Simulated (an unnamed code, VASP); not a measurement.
**Two plane-wave programs on Al4Co3Ni**

The input INCAR:

```
SYSTEM = Al4Co3Ni
PREC = Accurate
ENCUT = 520
EDIFF = 1E-6
ISMEAR = 0
SIGMA = 0.1
LREAL = .FALSE.
LASPH = .TRUE.
NELM = 150
ALGO = Normal
ISIF = 2
LWAVE = .FALSE.
LCHARG = .FALSE.
ISPIN = 2
MAGMOM = 0 0 0 0 0.12 0.35 0.35 0.35
LORBIT = 11
LMAXMIX = 4
GGA = PE
NBANDS = 38
```

File KPOINTS:

```
regular mesh
0
G
  10 10 10
  0 0 0
```

The input POSCAR:

```
Al4Co3Ni
1.0
   -2.8654417000      2.8654417000      2.8654417000
    2.8654417000     -2.8654417000      2.8654417000
    2.8654417000      2.8654417000     -2.8654417000
Al Ni Co
4 1 3
Direct
    0.0000000000      0.5000000000      0.0000000000
    0.5000000000      0.0000000000      0.0000000000
    0.5000000000      0.5000000000      0.5000000000
    0.0000000000      0.0000000000      0.5000000000
    0.0000000000      0.0000000000      0.0000000000
    0.5000000000      0.0000000000      0.5000000000
    0.0000000000      0.5000000000      0.5000000000
    0.5000000000      0.5000000000      0.0000000000
```

Input for the unnamed code:

```yaml
crystal:
  lattice:
    - [-2.8654417, 2.8654417, 2.8654417]
    - [2.8654417, -2.8654417, 2.8654417]
    - [2.8654417, 2.8654417, -2.8654417]
  atoms:
    - { symbol: Al, position: [0.0, 0.5, 0.0] }
    - { symbol: Al, position: [0.5, 0.0, 0.0] }
    - { symbol: Al, position: [0.5, 0.5, 0.5] }
    - { symbol: Al, position: [0.0, 0.0, 0.5] }
    - { symbol: Ni, position: [0.0, 0.0, 0.0], spin: 0.12 }
    - { symbol: Co, position: [0.5, 0.0, 0.5], spin: 0.35 }
    - { symbol: Co, position: [0.0, 0.5, 0.5], spin: 0.35 }
    - { symbol: Co, position: [0.5, 0.5, 0.0], spin: 0.35 }
basis:
  ecutwfc: 420
kpoints:
  mp_grid: { grid: [10, 10, 10] }
  band_path:
    path:
      - [[0.0, 0.0, 0.0], [0.5, -0.5, 0.5], [0.0, 0.0, 0.5], [0.0, 0.0, 0.0], [0.25, 0.25, 0.25], [0.5, -0.5, 0.5]]
      - [[0.25, 0.25, 0.25], [0.0, 0.0, 0.5]]
    npoints: 14
hamiltonian:
  xc: pbe
scf:
  occupations: { method: gaussian, width: 0.1 }
  n_extra_bands: 20
output:
  forces: true
  stress: true
  eigenvalues: true
  populations: true
  dos: { projected: true, de: 0.02, nscf_kmesh: { grid: [12, 12, 12] } }
  bader: true
  write_density: true
  write_potential: true
  elf: true
  volumetric_format: npy
magnetization:
  spin_polarized: true
checkpoint:
  read: start.run
  write: ck
  compress: false
  write_wavefunctions: false
  write_every: 100000
```

Alike in both runs: task single point; functional PBE; k mesh 10 × 10 × 10; occupations gaussian, width 0.1 eV; collinear spin.

|  | VASP | unnamed code |
| --- | --- | --- |
| version | VASP 6.6.1 | unnamed code |
| potentials or method | VASP PAW PBE potentials, release 64 (Al, Ni, Co) | scalar-relativistic, plane waves, PAW |
| plane-wave cutoff (eV) | 520 | 420 |
| valence electrons in the cell | 49 | 81 |

```csv
,VASP,unnamed code,unnamed code less VASP
gap on the k mesh at the Fermi level (eV),none,none,-
pressure (GPa),-0.1,0.0,+0.08
net moment per atom (μB),0.12,0.12,+0.001
size of the moment on the site where the two differ most (μB),0.10,0.11,+0.009
```

Site moments also hang on the region over which each program counts them. A gap of «none» marks a metal or a gap that the smearing closes. VASP's potentials hold 49 valence electrons a cell and the unnamed code's 81, so a difference there can come from the potentials and not from the codes. The unnamed code's warnings: stability check not made.

How long it took:

- unnamed code: 46 s of wall time on 4 threads of an Arm Neoverse V2, started by `dft run input.yaml --threads 4 --pin off --max-ram 8192MiB --backend cpu --events-out ev --progress --plain --runs-dir out`.

Each time is that of a single run on a shared host, so it is rough. A time includes anything else that the run computed. The unnamed code was a development build. These times show the scale of the cost.
